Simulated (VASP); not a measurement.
# TiSi6Mo (I-42m) in VASP: single point with PBE

Aim: the single point of TiSi6Mo with PBE.

All numbers are computed with VASP 6.6.1; they aren't measurements. Logs are shortened: lines on timing, memory, paths and dates and some standing lists are left out, and cuts for length are marked.

## 1. The cell of the first run

Symmetry: I-42m, No. 121, tetragonal system. Conventional cell: a = 5.077 Å, b = 5.077 Å, c = 8.950 Å, α = 90.00°, β = 90.00°, γ = 90.00°. Within 3.4 Å of Ti (site symmetry -42m) lie 12 Si at 2.54 to 2.89 Å. Si (site symmetry m) has 9 Si at 2.55 to 3.38 Å and 2 Mo at 2.75 to 2.99 Å and 2 Ti at 2.86 to 2.89 Å within 3.4 Å. Within 3.4 Å of Si (site symmetry 222) lie 2 Ti at 2.54 Å and 2 Mo at 2.54 Å and 8 Si at 2.82 to 2.92 Å. Mo (site symmetry -42m) has 12 Si at 2.54 to 2.99 Å within 3.4 Å.

The cell was generated, and may not be a known phase.

## 2. Single point, PBE

The input, INCAR:

```
  ALGO = Normal
  EDIFF = 1E-6
  ENCUT = 500
  GGA = PE
  GGA_COMPAT = False
  ISIF = 2
  ISMEAR = 0
  LASPH = True
  LCHARG = False
  LREAL = False
  LWAVE = False
  NBANDS = 35
  NELM = 120
  PREC = Accurate
  SIGMA = 0.2
```

The input, KPOINTS:

```
k-points
0
Gamma
  4 4 4
```

The input, POSCAR:

```
TiSi6Mo
1.0
   -2.5386514141      2.5386514141      4.4750173683
    2.5386514141     -2.5386514141      4.4750173683
    2.5386514141      2.5386514141     -4.4750173683
Ti Si Mo
1 6 1
Direct
    0.0000000000      0.0000000000      0.0000000000
    0.9775122908      0.9775122908      0.4701977286
    0.5073145621      0.5073145621      0.5298022714
    0.0224877092      0.4926854379      0.0000000000
    0.4926854379      0.0224877092      0.0000000000
    0.5000000000      0.0000000000      0.5000000000
    0.0000000000      0.5000000000      0.5000000000
    0.5000000000      0.5000000000      0.0000000000
```

Potentials or basis: VASP PAW PBE potentials, release 64 (Ti_sv, Si, Mo_sv).

Started as:

```
> cat potpaw_PBE.64/Ti_sv/POTCAR potpaw_PBE.64/Si/POTCAR potpaw_PBE.64/Mo_sv/POTCAR > POTCAR
> mpirun -np 1 vasp_std > vasp.out
```

OUTCAR:

```text
EDIFF = 1E-6
   ENCUT = 500
   GGA = PE
   ISIF = 2
   ISMEAR = 0
   LASPH = True
   LREAL = False
   NELM = 120
   PREC = Accurate

 ion  position               nearest neighbor table
   1  0.000  0.000  0.000-   6 2.54   7 2.54   7 2.54   6 2.54   2 2.86   4 2.86   5 2.86   3 2.86
                             3 2.89   5 2.89   4 2.89   2 2.89
   2  0.978  0.978  0.470-   4 2.55   5 2.55   5 2.55   4 2.55   8 2.75   7 2.82   6 2.82   1 2.86
                             1 2.89   7 2.92   6 2.92   8 2.99
   3  0.507  0.507  0.530-   4 2.55   5 2.55   4 2.55   5 2.55   8 2.75   6 2.82   7 2.82   1 2.86
                             1 2.89   6 2.92   7 2.92   8 2.99
   4  0.022  0.493  0.000-   2 2.55   3 2.55   2 2.55   3 2.55   8 2.75   6 2.82   7 2.82   1 2.86
                             1 2.89   7 2.92   6 2.92   8 2.99
   5  0.493  0.022  0.000-   2 2.55   3 2.55   2 2.55   3 2.55   8 2.75   7 2.82   6 2.82   1 2.86
                             1 2.89   7 2.92   6 2.92   8 2.99
   6  0.500  0.000  0.500-   1 2.54   8 2.54   8 2.54   1 2.54   3 2.82   5 2.82   4 2.82   2 2.82
                             2 2.92   4 2.92   5 2.92   3 2.92
   7  0.000  0.500  0.500-   1 2.54   8 2.54   1 2.54   8 2.54   3 2.82   5 2.82   4 2.82   2 2.82
                             2 2.92   5 2.92   4 2.92   3 2.92
   8  0.500  0.500  0.000-   6 2.54   7 2.54   6 2.54   7 2.54   3 2.75   4 2.75   5 2.75   2 2.75
                             2 2.99   5 2.99   4 2.99   3 2.99

  LATTYP: Found a body centered tetragonal cell.
 ALAT       =     5.0773028282
 C/A-ratio  =     1.7627537768

  Lattice vectors:

 A1 = (  -2.5386514141,   2.5386514141,   4.4750173683)
 A2 = (   2.5386514141,  -2.5386514141,   4.4750173683)
 A3 = (   2.5386514141,   2.5386514141,  -4.4750173683)

Analysis of symmetry for initial positions (statically):
=====================================================================
 Subroutine PRICEL returns:
 Original cell was already a primitive cell.

 Routine SETGRP: Setting up the symmetry group for a
 body centered tetragonal supercell.

 Subroutine GETGRP returns: Found  8 space group operations
 (whereof  8 operations were pure point group operations)
 out of a pool of 16 trial point group operations.

The static configuration has the point symmetry D_2d.

Analysis of symmetry for dynamics (positions and initial velocities):
=====================================================================
 Subroutine PRICEL returns:
 Original cell was already a primitive cell.

 Routine SETGRP: Setting up the symmetry group for a
 body centered tetragonal supercell.

 Subroutine GETGRP returns: Found  8 space group operations
 (whereof  8 operations were pure point group operations)
 out of a pool of 16 trial point group operations.

The dynamic configuration has the point symmetry D_2d.

 Subroutine INISYM returns: Found  8 space group operations
 (whereof  8 operations are pure point group operations),
 and found     1 'primitive' translations

----------------------------------------------------------------------------------------

                                     Primitive cell

  volume of cell :     115.3615

  direct lattice vectors                    reciprocal lattice vectors
    -2.538651414  2.538651414  4.475017368     0.000000000  0.196954965  0.111731410
     2.538651414 -2.538651414  4.475017368     0.196954965  0.000000000  0.111731410
     2.538651414  2.538651414 -4.475017368     0.196954965  0.196954965  0.000000000

  length of vectors
     5.737184192  5.737184192  5.737184192     0.226440204  0.226440204  0.278536382

  position of ions in fractional coordinates (direct lattice)
     0.000000000  0.000000000  0.000000000
     0.977512291  0.977512291  0.470197729
     0.507314562  0.507314562  0.529802271
     0.022487709  0.492685438  0.000000000
     0.492685438  0.022487709  0.000000000
     0.500000000  0.000000000  0.500000000
     0.000000000  0.500000000  0.500000000
     0.500000000  0.500000000  0.000000000

  ion indices of the primitive-cell ions
   primitive index   ion index
                 1           1
                 2           2
                 3           3
                 4           4
                 5           5
                 6           6
                 7           7
                 8           8

----------------------------------------------------------------------------------------

 KPOINTS: k-points

Automatic generation of k-mesh.
 Grid dimensions read from file:
 generate k-points for:    4    4    4

 Generating k-lattice:

  Cartesian coordinates                     Fractional coordinates (reciprocal lattice)
     0.000000000  0.049238741  0.027932852     0.250000000 -0.000000000  0.000000000
     0.049238741  0.000000000  0.027932852    -0.000000000  0.250000000  0.000000000
     0.049238741  0.049238741  0.000000000     0.000000000  0.000000000  0.250000000

  Length of vectors
     0.056610051  0.056610051  0.069634096

  Shift w.r.t. Gamma in fractional coordinates (k-lattice)
     0.000000000  0.000000000  0.000000000

 Subroutine IBZKPT returns following result:
 ===========================================

 Found     13 irreducible k-points:

 Following reciprocal coordinates:
            Coordinates               Weight
  0.000000  0.000000  0.000000      1.000000
  0.250000  0.000000  0.000000      8.000000
  0.500000  0.000000  0.000000      4.000000
  0.250000  0.250000  0.000000      8.000000
  0.500000  0.250000  0.000000     16.000000
 -0.250000  0.250000  0.000000      4.000000
  0.500000  0.500000  0.000000      2.000000
  0.250000  0.250000  0.250000      2.000000
 -0.250000  0.250000  0.250000      4.000000
  0.500000  0.500000  0.250000      4.000000
 -0.250000  0.500000  0.250000      8.000000
 -0.250000 -0.250000  0.250000      2.000000
  0.500000  0.500000  0.500000      1.000000
   k-points           NKPTS =     13   k-points in BZ     NKDIM =     13   number of bands    NBANDS=     35
   number of dos      NEDOS =    301   number of ions     NIONS =      8
   total plane-waves  NPLWV =  74088
   dimension x,y,z NGX =    42 NGY =   42 NGZ =   42
   dimension x,y,z NGXF=    84 NGYF=   84 NGZF=   84
   ions per type =               1   6   1
   NGX,Y,Z   is equivalent  to a cutoff of  12.17, 12.17, 12.17 a.u.
   NGXF,Y,Z  is equivalent  to a cutoff of  24.34, 24.34, 24.34 a.u.
 SYSTEM =  unknown system
   PREC   = accura    normal or accurate (medium, high low for compatibility)
   ISTART =      0    job   : 0-new  1-cont  2-samecut
   ICHARG =      2    charge: 1-file 2-atom 10-const
   ISPIN  =      1    spin polarized calculation?
   LNONCOLLINEAR =      F non collinear calculations
   LSORBIT =      F    spin-orbit coupling
   LASPH  =      T    aspherical Exc in radial PAW
   ENCUT  =  500.0 eV  36.75 Ry    6.06 a.u.  10.46 10.46 10.46*2*pi/ulx,y,z
   NELM   =    120;   NELMIN=  2; NELMDL= -5     # of ELM steps
   EDIFF  = 0.1E-05   stopping-criterion for ELM
   LREAL  =      F    real-space projection
   EDIFFG = 0.1E-04   stopping-criterion for IOM
   NSW    =      0    number of steps for IOM
   IBRION =     -1    ionic relax: 0-MD 1-quasi-New 2-CG
   NFREE  =      0    steps in history (QN), initial steepest desc. (CG)
   ISIF   =      2    stress and relaxation
   ISYM   =      2    0-nonsym 1-usesym 2-fastsym
   POTIM  = 0.5000    time-step for ionic-motion
   TEBEG  =    0.0;   TEEND  =   0.0 temperature during run
   PSTRESS=    0.0 pullay stress
   NELECT =      50.0000    total number of electrons
   NUPDOWN=      -1.0000    fix difference up-down
   EMIN   =  10.00;   EMAX   =-10.00  energy-range for DOS
   EFERMI =   0.00;   METHOD = LEGACY
   ISMEAR =     0;   SIGMA  =   0.20  broadening in eV -4-tet -1-fermi 0-gaus
   EFERMI_NEDOS =   21; number of points for ismear=-14 and -15
   IALGO  =     38    algorithm
   IMIX   =      4    mixing-type and parameters
     AMIX     =   0.40;   BMIX     =  1.00
     AMIX_MAG =   1.60;   BMIX_MAG =  1.00
  volume/ion in A,a.u.               =      14.42        97.31
  Fermi-wavevector in a.u.,A,eV,Ry     =   1.238924  2.341226 20.884015  1.534932
  Thomas-Fermi vector in A             =   2.373429
   LORBIT       =      0    0 simple, 1 ext, 2 COOP (PROOUT), +10 PAW based schemes
   GGA     = PE    functional components
   LHFCALC =     F    Hartree Fock is set to
   AEXX    =    0.0000 exact exchange contribution
   IVDW    =     0    specifies the selected vdW correction
   LEPSILON=     F    determine dielectric tensor
   LRPA    =     F    only Hartree local field effects (RPA)
 non-spin polarized calculation
 Gauss-broadening in eV      SIGMA  =   0.20
  energy-cutoff  :      500.00
  volume of cell :      115.36
 maximum number of plane-waves:      2969
 NGX is ok and might be reduce to    42

 number of electron      49.9999997 magnetization

 Free energy of the ion-electron system (eV)
  ---------------------------------------------------
  ext. energy  EPLUGINS =         0.00000000
  ---------------------------------------------------
  free energy    TOTEN  =       -50.28823963 eV

  energy without entropy =      -50.19960961  energy(sigma->0) =      -50.24392462

 E-fermi :  10.8860     XC(G=0): -11.6713

 val. band max:       10.8326622634   @ k =   0.5000   0.2500   0.0000
 cond. band min:      10.8989444917   @ k =   0.5000   0.5000   0.0000
 fundamental gap:      0.0662822284
 Fermi energy:        10.8859512328

 k-point     1 :       0.0000    0.0000    0.0000
  band No.  band energies     occupation
      1     -50.0963      2.00000
      2     -46.3239      2.00000
      3     -24.3338      2.00000
      4     -24.3338      2.00000
      5     -24.1197      2.00000
      6     -22.6608      2.00000
[... 27 lines left out ...]
     34      13.4254      0.00000
     35      13.7034      0.00000

 k-point     2 :       0.2500    0.0000    0.0000
  band No.  band energies     occupation
      1     -50.0962      2.00000
      2     -46.3239      2.00000
      3     -24.3352      2.00000
      4     -24.3336      2.00000
      5     -24.1199      2.00000
      6     -22.6624      2.00000
[... 27 lines left out ...]
     34      13.8836      0.00000
     35      13.9904      0.00000

 k-point     3 :       0.5000    0.0000    0.0000
  band No.  band energies     occupation
      1     -50.0962      2.00000
      2     -46.3238      2.00000
      3     -24.3366      2.00000
      4     -24.3334      2.00000
      5     -24.1201      2.00000
      6     -22.6639      2.00000
[... 27 lines left out ...]
     34      13.8041      0.00000
     35      15.2137      0.00000

 k-point     4 :       0.2500    0.2500    0.0000
  band No.  band energies     occupation
      1     -50.0962      2.00000
      2     -46.3238      2.00000
      3     -24.3356      2.00000
      4     -24.3350      2.00000
      5     -24.1201      2.00000
      6     -22.6627      2.00000
[... 27 lines left out ...]
     34      14.3398      0.00000
     35      14.3704      0.00000

 k-point     5 :       0.5000    0.2500    0.0000
  band No.  band energies     occupation
      1     -50.0961      2.00000
      2     -46.3238      2.00000
      3     -24.3369      2.00000
      4     -24.3354      2.00000
      5     -24.1201      2.00000
      6     -22.6634      2.00000
[... 220 lines left out ...]
 k-point    11 :      -0.2500    0.5000    0.2500
  band No.  band energies     occupation
      1     -50.0962      2.00000
      2     -46.3238      2.00000
      3     -24.3353      2.00000
      4     -24.3338      2.00000
      5     -24.1205      2.00000
      6     -22.6625      2.00000
[... 27 lines left out ...]
     34      13.2043      0.00000
     35      14.4128      0.00000

 k-point    12 :      -0.2500   -0.2500    0.2500
  band No.  band energies     occupation
      1     -50.0962      2.00000
      2     -46.3239      2.00000
      3     -24.3340      2.00000
      4     -24.3340      2.00000
      5     -24.1202      2.00000
      6     -22.6609      2.00000
[... 27 lines left out ...]
     34      13.2216      0.00000
     35      13.2216      0.00000

 k-point    13 :       0.5000    0.5000    0.5000
  band No.  band energies     occupation
      1     -50.0962      2.00000
      2     -46.3239      2.00000
      3     -24.3341      2.00000
      4     -24.3341      2.00000
      5     -24.1208      2.00000
      6     -22.6610      2.00000
[... 27 lines left out ...]
     34      13.9811      0.00000
     35      14.4442      0.00000

------------------------ aborting loop because EDIFF is reached ----------------------------------------

  FORCE on cell =-STRESS in cart. coord.  units (eV):
  Direction    XX          YY          ZZ          XY          YZ          ZX
  --------------------------------------------------------------------------------------
  -------------------------------------------------------------------------------------
  Total       -0.3901535     -0.3901535      0.2996591      0.0000000      0.0000000      0.0000000
  in kB       -5.4185766     -5.4185766      4.1617616      0.0000000      0.0000000      0.0000000
  external PRESSURE =      -2.2251305 kB  Pullay stress =       0.0000000 kB

 VOLUME and BASIS-vectors are now :
 -----------------------------------------------------------------------------
  energy-cutoff  :      500.00
  volume of cell :      115.36
      direct lattice vectors                 reciprocal lattice vectors
    -2.538651414  2.538651414  4.475017368     0.000000000  0.196954965  0.111731410
     2.538651414 -2.538651414  4.475017368     0.196954965  0.000000000  0.111731410
     2.538651414  2.538651414 -4.475017368     0.196954965  0.196954965  0.000000000

 POSITION                                       TOTAL-FORCE (eV/Angst)
 -----------------------------------------------------------------------------------
      0.00000      0.00000      0.00000         0.000000     -0.000000     -0.000000
      1.19367      1.19367      6.64463        -0.001851     -0.001851     -0.017085
      1.34498      1.34498      2.16961         0.001851      0.001851     -0.017085
      1.19367     -1.19367      2.30541        -0.001851      0.001851      0.017085
     -1.19367      1.19367      2.30541         0.001851     -0.001851      0.017085
      0.00000      2.53865      0.00000         0.000000      0.000000     -0.000000
      2.53865      0.00000      0.00000         0.000000     -0.000000     -0.000000
      0.00000      0.00000      4.47502         0.000000     -0.000000      0.000000
 -----------------------------------------------------------------------------------
    total drift:                                0.000003      0.000003      0.000004

  FREE ENERGIE OF THE ION-ELECTRON SYSTEM (eV)
  ---------------------------------------------------
  free  energy   TOTEN  =       -50.2882396265 eV

  energy  without entropy=      -50.1996096085  energy(sigma->0) =      -50.24392462
```

Wall time 66 s (1 thread of Intel Xeon 8481C, shared host); peak memory 0.28 GiB.

Results:

```yaml
Free_energy: -50.2882 eV
Pressure: -0.2 GPa
Largest_force: 0.017 eV/Å
Band_gap_on_the_k_mesh: zero (bands 25 and 26 overlap by 1.05 eV)
```

Forces on the atoms (eV/Å):
```
Ti   0.000  0.000  0.000
Si  -0.002 -0.002 -0.017
Si   0.002  0.002 -0.017
Si  -0.002  0.002  0.017
Si   0.002 -0.002  0.017
Si   0.000  0.000  0.000
Si   0.000  0.000  0.000
Mo   0.000  0.000  0.000
```

Levels at points of the mesh, in eV from the Fermi level:
```tsv
k point	band 22	band 23	band 24	band 25	band 26	band 27	band 28	band 29
(0.00, 0.00, 0.00)	-0.97	-0.80	-0.80	-0.63	0.09	1.00	1.09	1.24
(0.50, 0.00, 0.00)	-1.92	-0.73	-0.49	-0.21	-0.18	0.38	0.50	1.58
(0.50, 0.50, 0.00)	-1.16	-0.72	-0.18	0.01	0.32	0.66	1.02	1.19
(0.50, 0.50, 0.50)	-1.82	-1.53	-0.55	-0.55	-0.49	-0.15	-0.10	-0.10
```

The gap in the log of VASP goes by the Fermi energy; the results here count the filled bands.